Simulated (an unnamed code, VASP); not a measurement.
**ScZnC4N4: VASP beside the unnamed code**

```
Sc Zn C N
1.0
     6.01253    0.00000    0.00000
     0.00000    6.01253    0.00000
     0.00000    0.00000    6.01253
Sc Zn C N
1 1 4 4
Direct
  0.50000 0.50000 0.50000
  0.00000 0.00000 0.00000
  0.18408 0.18408 0.18408
  0.18408 0.81592 0.81592
  0.81592 0.18408 0.81592
  0.81592 0.81592 0.18408
  0.29643 0.29643 0.29643
  0.29643 0.70357 0.70357
  0.70357 0.29643 0.70357
  0.70357 0.70357 0.29643
```

Alike in both runs: task single point; functional PBE; k mesh 4 × 4 × 4; occupations gaussian, width 0.1 eV; collinear spin.

|  | VASP | unnamed code |
| --- | --- | --- |
| version | VASP 6.6.1 | unnamed code |
| potentials or method | VASP PAW PBE potentials, release 64 (Sc_sv, Zn, C, N) | scalar-relativistic, plane waves, PAW |
| plane-wave cutoff (eV) | 520 | 420 |
| valence electrons in the cell | 59 | 59 |

```tsv
	VASP	unnamed code	unnamed code less VASP
gap on the k mesh at the Fermi level (eV)	none	none	-
pressure (GPa)	3.4	2.9	-0.50
rms of the force components (eV/Å)	0.236	0.276	+0.0407
net moment per atom (μB)	0.10	0.10	0.000
size of the moment on the site where the two differ most (μB)	0.51	0.35	-0.155
```

Site moments also hang on the region over which each program counts them. Atom by atom the forces differ by 0.178 eV/Å (rms over components). A gap of «none» marks a metal or a gap that the smearing closes. One of these differences is far larger than is usual between the two programs; its cause wasn't traced. With one functional, cell and mesh, what is left measures potentials, basis and numerics.

Noted on VASP's run: the standard files for N, O and F lose accuracy on very short bonds.

Time and hardware:

- unnamed code: 28 s of wall time on 1 thread of an Arm Neoverse V2, started by `dft run input.yaml --threads 1 --pin off --max-ram 2560MiB --backend cpu --events-out ev --progress --plain --runs-dir out`.

Each time is that of a single run on a host shared with other jobs, which can slow it. A time includes anything else that the run computed. The unnamed code was a development build. These times show the scale of the cost.
